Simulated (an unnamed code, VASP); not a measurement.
One calculation of Sb2Au, two programs

```
Sb Au
1.0
     0.00000    3.37179    3.37179
     3.37179    0.00000    3.37179
     3.37179    3.37179    0.00000
Sb Au
2 1
Direct
  0.25000 0.25000 0.25000
  0.75000 0.75000 0.75000
  0.00000 0.00000 0.00000
```

Change from the starting cell: volume scaled by 1.04, PAW files.

Alike in both runs: task electric field gradients; functional LDA; k mesh 9 × 9 × 9; occupations fermi-dirac, width 0.08 eV; no spin polarisation.

```csv
,VASP,unnamed code
version,VASP 6.6.1,unnamed code
potentials or method,"VASP PAW LDA potentials, release 64 (Sb, Au)","PAW with the unnamed code's default frozen-core files, scalar-relativistic"
plane-wave cutoff (eV),520,420
valence electrons in the cell,21,49
```

```csv
,VASP,unnamed code,unnamed code less VASP
pressure (GPa),-0.6,-0.8,-0.17
```

LDA's correlation is that of Perdew and Zunger in VASP and of Perdew and Wang (1992) in the unnamed code. VASP's potentials hold 21 valence electrons a cell and the unnamed code's 49, so a difference there can come from the potentials and not from the codes.

Neither program's run includes spin-orbit coupling.

How long it took:

- unnamed code: 6.3 s of wall time on 1 thread of an Arm Neoverse V2, started by `dft run input.yaml --threads 1 --pin off --max-ram 4096MiB --backend cpu --events-out ev --progress --plain --runs-dir out`.

Each time is that of a single run on a host shared with other jobs, which can slow it. A run may also have computed things that aren't shown. The unnamed code was a development build. These times show the scale of the cost.
